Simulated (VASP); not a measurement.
SiMo5: single point with LDA

System: SiMo5, a slab with vacuum.

```
CELL_PARAMETERS angstrom
3.11132 0.00000 0.00000
0.00000 3.11132 0.00000
0.00000 0.00000 25.22265
ATOMIC_POSITIONS crystal
Mo 0.50000 0.50000 0.33700
Mo 0.00000 0.00000 0.39868
Mo 0.50000 0.50000 0.45868
Mo 0.00000 0.00000 0.52109
Mo 0.50000 0.50000 0.58341
Si 0.00000 0.00000 0.62961
```

```
Program                : VASP 6.6.1
Task                   : single point
Functional             : LDA
Potentials or basis    : VASP PAW LDA potentials, release 64 (Mo_sv, Si)
Cutoff                 : 400 eV
k mesh                 : 9 × 9 × 1
Occupations            : gaussian, width 0.1 eV
Spin                   : no spin polarisation
Dipole correction      : yes
Further INCAR settings : ALGO = Normal; EDIFF = 1e-06; NBANDS = 46; NELMDL = -8
```

```
Largest force          : 1.368 eV/Å
Band gap on the k mesh : zero (bands 37 and 38 overlap by 1.05 eV)
```

Forces in eV/Å, atoms in the order of the input:
```
Mo   0.000  0.000  1.287
Mo   0.000  0.000 -1.368
Mo   0.000  0.000  0.005
Mo   0.000  0.000  0.002
Mo   0.000  0.000  0.026
Si   0.000  0.000  0.048
```

Levels at points of the mesh, in eV from the Fermi level:
| k point | band 34 | band 35 | band 36 | band 37 | band 38 | band 39 | band 40 | band 41 |
| --- | --- | --- | --- | --- | --- | --- | --- | --- |
| (0.00, 0.00, 0.00) | -1.11 | -0.89 | -0.46 | -0.46 | -0.23 | -0.03 | 0.79 | 0.79 |

Run time: 7.3 min on 1 thread of Intel(R) Xeon(R) Processor (Emerald Rapids) (shared host), peak memory 0.25 GiB.
